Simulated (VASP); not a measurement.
# Ni: single point with LDA

The system is Ni.

```
Ni
1.0
     0.00000    1.77629    1.77629
     1.77629    0.00000    1.77629
     1.77629    1.77629    0.00000
Ni
1
Direct
  0.00000 0.00000 0.00000
```

```yaml
Program: VASP 6.6.1
Task: single point
Functional: LDA
Potentials_or_basis: VASP PAW LDA potentials, release 64 (Ni)
Cutoff: 600 eV
k_mesh: 26 × 26 × 26
Occupations: fermi-dirac, width 0.1 eV
Spin: no spin polarisation
Dipole_correction: no
Further_INCAR_settings: ALGO = Normal; EDIFF = 1e-06; NBANDS = 11
```

```
Pressure               : -21.8 GPa
Band gap on the k mesh : zero (bands 5 and 6 overlap by 0.91 eV)
```

Levels at points of the mesh, in eV from the Fermi level:
| k point | band 2 | band 3 | band 4 | band 5 | band 6 | band 7 | band 8 | band 9 |
| --- | --- | --- | --- | --- | --- | --- | --- | --- |
| (0.00, 0.00, 0.00) | -1.82 | -1.82 | -1.82 | -0.74 | -0.74 | 23.65 | 27.20 | 27.20 |
| (0.50, 0.00, 0.00) | -1.85 | -1.85 | -0.05 | -0.04 | -0.04 | 5.83 | 22.18 | 24.23 |
| (0.50, 0.50, 0.00) | -3.57 | -0.04 | 0.13 | 0.13 | 2.59 | 9.28 | 14.66 | 14.66 |

Wall time 55 s on 1 thread of Intel Xeon 8481C, with other jobs on the host, peak memory 0.18 GiB.

Caveat: the cell stands under tension; the run has no spin polarisation. Spin polarisation is off, so any magnetic state and its effect on volume and gap are missing.
